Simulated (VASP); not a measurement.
Write the native input for VASP 6.6.1 that does the following.

| Quantity | Value |
| --- | --- |
| Task | single point |
| Functional | PBE |
| Potentials or basis | VASP PAW PBE potentials, release 64 (Li_sv, Ge_d, N) |
| Cutoff | 520 eV |
| k mesh | 12 × 12 × 12 |
| Occupations | gaussian, width 0.1 eV |
| Spin | no spin polarisation |
| Dipole correction | no |
| Further INCAR settings | ALGO = Normal; EDIFF = 1e-06; NBANDS = 22 |

The structure of Li3GeN lies in POSCAR:

```
Li3GeN
1.0
    1.8413685878      1.0631146499      5.4031634275
   -1.8413685878      1.0631146499      5.4031634275
    0.0000000000     -2.1262292997      5.4031634275
Li Ge N
3 1 1
Direct
    0.3455723719      0.3455723719      0.3455723719
    0.6377816639      0.6377816639      0.6377816639
    0.8676013320      0.8676013320      0.8676013320
    0.1046188743      0.1046188743      0.1046188743
    0.9864257579      0.9864257579      0.9864257579
```

The input as run:

INCAR

```
SYSTEM = Li3GeN
ALGO = Normal ; EDIFF = 1E-6
ENCUT = 520 ; GGA = PE
ISIF = 2 ; ISMEAR = 0
LASPH = .TRUE. ; LCHARG = .FALSE.
LREAL = .FALSE. ; LWAVE = .FALSE.
NBANDS = 22 ; NELM = 100
PREC = Accurate ; SIGMA = 0.1
```

KPOINTS

```
k-points
0
G
  12 12 12
  0 0 0
```

Potentials or basis: VASP PAW PBE potentials, release 64 (Li_sv, Ge_d, N).

Launch:

```console
$ cat potpaw_PBE.64/Li_sv/POTCAR potpaw_PBE.64/Ge_d/POTCAR potpaw_PBE.64/N/POTCAR > POTCAR
$ mpirun -np 1 vasp_std > vasp.out
```

Results of the run:

```
Largest force          : 0.025 eV/Å
Band gap on the k mesh : zero (bands 14 and 15 overlap by 3.23 eV)
```

Wall time 4.4 min on 1 thread of Intel(R) Xeon(R) 6975P-C (Granite Rapids), on a shared host, peak memory 0.49 GiB.
